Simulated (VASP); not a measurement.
## GaH: relaxation of cell and atoms with PBE

Crystal: GaH.

```xyz
2
Lattice="3.1429 0.0000 0.0000 0.0000 3.1429 0.0000 0.0000 0.0000 2.5804" Properties=species:S:1:pos:R:3 pbc="T T T"
Ga    1.5714    1.5714    1.2902
H     1.5714    1.5714    0.0000
```

The cell was generated, and may not be a known phase.

```
Program                : VASP 6.6.1
Task                   : relaxation of cell and atoms
Functional             : PBE
Potentials or basis    : VASP PAW PBE potentials, release 64 (Ga_d, H)
Cutoff                 : 600 eV
k mesh                 : 4 × 4 × 5
Occupations            : gaussian, width 0.15 eV
Spin                   : no spin polarisation
Dipole correction      : no
Further INCAR settings : ALGO = Normal; EDIFF = 1e-06; IBRION = 2; EDIFFG = -0.08; NSW = 36; ISIF = 3
```

```
Relaxed volume                        : 12.34 Å³/atom
Relaxed cell                          : a = 2.637 Å, b = 2.637 Å, c = 3.547 Å, α = 90.00°, β = 90.00°, γ = 90.00°
Space group after relaxing (to 0.1 Å) : P4/mmm (No. 123)
Energy gained by relaxing             : 1738.3 meV/atom
Ionic steps                           : 11
Pressure after relaxing               : 0.8 GPa
Band gap on the k mesh                : zero (bands 7 and 8 overlap by 3.67 eV)
```

Stress tensor (GPa, compression positive):
```
0.61 0.00 0.00
0.00 0.61 0.00
0.00 0.00 1.04
```

Step by step:
| step | energy change (eV) | largest force (eV/Å) | pressure (GPa) | volume (Å³) |
| --- | --- | --- | --- | --- |
| 1 | 0.0000 | 0.0000 | 43.67 | 25.49 |
| 2 | -2.9060 | 0.0000 | -9.49 | 37.63 |
| 3 | -3.0389 | 0.0000 | -3.96 | 33.30 |
| 4 | -3.0717 | 0.0000 | -6.50 | 34.72 |
| 5 | -3.0723 | 0.0000 | -6.17 | 34.50 |
| 6 | -3.2330 | 0.0000 | -6.58 | 31.65 |
| 7 | -3.4156 | 0.0000 | 3.05 | 23.79 |
| 8 | -3.4516 | 0.0000 | -3.87 | 26.95 |
| 9 | -3.4642 | 0.0000 | -2.45 | 25.97 |
| 10 | -3.4644 | 0.0000 | -2.10 | 25.81 |
| 11 | -3.4766 | 0.0000 | 0.75 | 24.67 |

Final structure:
```xyz
2
Lattice="2.6373 0.0000 0.0000 0.0000 2.6373 0.0000 0.0000 0.0000 3.5472" Properties=species:S:1:pos:R:3 pbc="T T T"
Ga    1.3186    1.3186    1.7736
H     1.3186    1.3186    0.0000
```

Levels at points of the mesh, in eV from the Fermi level:
```tsv
k point	band 3	band 4	band 5	band 6	band 7	band 8	band 9	band 10	band 11
(0.00, 0.00, 0.00)	-14.93	-14.93	-14.87	-11.25	0.50	1.32	10.27	10.27	12.71
(0.50, 0.00, 0.00)	-15.05	-15.03	-14.91	-7.32	-3.73	3.78	4.85	9.71	10.51
(0.50, 0.50, 0.00)	-15.11	-15.11	-14.71	-4.07	-0.01	-0.01	4.96	8.23	8.64
```

It took 100 s on 1 thread of Intel Xeon 8259CL (shared host), peak memory 0.15 GiB.

Caveat: the k points lie up to 0.60 Å⁻¹ apart in the final cell, too coarse for converged energies and pressures of a metal; a cell axis changed by over 15 % at a fixed basis, so the end point is rough.
